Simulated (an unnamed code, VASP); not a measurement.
Two plane-wave programs on SiGe

```
CELL_PARAMETERS angstrom
3.92039 0.00000 0.00000
-1.96020 3.39516 0.00000
0.00000 0.00000 6.47886
ATOMIC_POSITIONS crystal
Si 0.66667 0.33333 0.87450
Si 0.33333 0.66667 0.37450
Ge 0.66667 0.33333 0.50050
Ge 0.33333 0.66667 0.00050
```

Alike in both runs: task single point; functional LDA; k mesh 12 × 12 × 6; occupations gaussian, width 0.03 eV; no spin polarisation.

|  | VASP | unnamed code |
| --- | --- | --- |
| version | VASP 6.6.1 | unnamed code |
| potentials or method | VASP PAW LDA potentials, release 64 (Si, Ge_d), cutoff 520 eV | scalar-relativistic, plane waves, PAW |
| valence electrons in the cell | 36 | 36 |

```csv
,VASP,unnamed code,unnamed code less VASP
gap on the k mesh at the Fermi level (eV),0.33,0.32,-0.013
least direct gap on the mesh (eV),0.33,0.32,-0.013
pressure (GPa),-2.9,-3.0,-0.08
rms of the force components (eV/Å),0.008,0.009,+0.0005
```

LDA's correlation is that of Perdew and Zunger in VASP and of Perdew and Wang (1992) in the unnamed code. Atom by atom the forces differ by 0.000 eV/Å (rms over components).

Time and hardware:

- unnamed code: 31 s of wall time on 1 thread of an Arm Neoverse N1, started by `dft run input.yaml --threads 1 --pin off --max-ram 2048MiB --backend cpu --events-out ev --progress --plain --runs-dir out`.

Each time is that of a single run on a host shared with other jobs, which can slow it. A time includes anything else that the run computed. The unnamed code was a development build. These times show the scale of the cost.
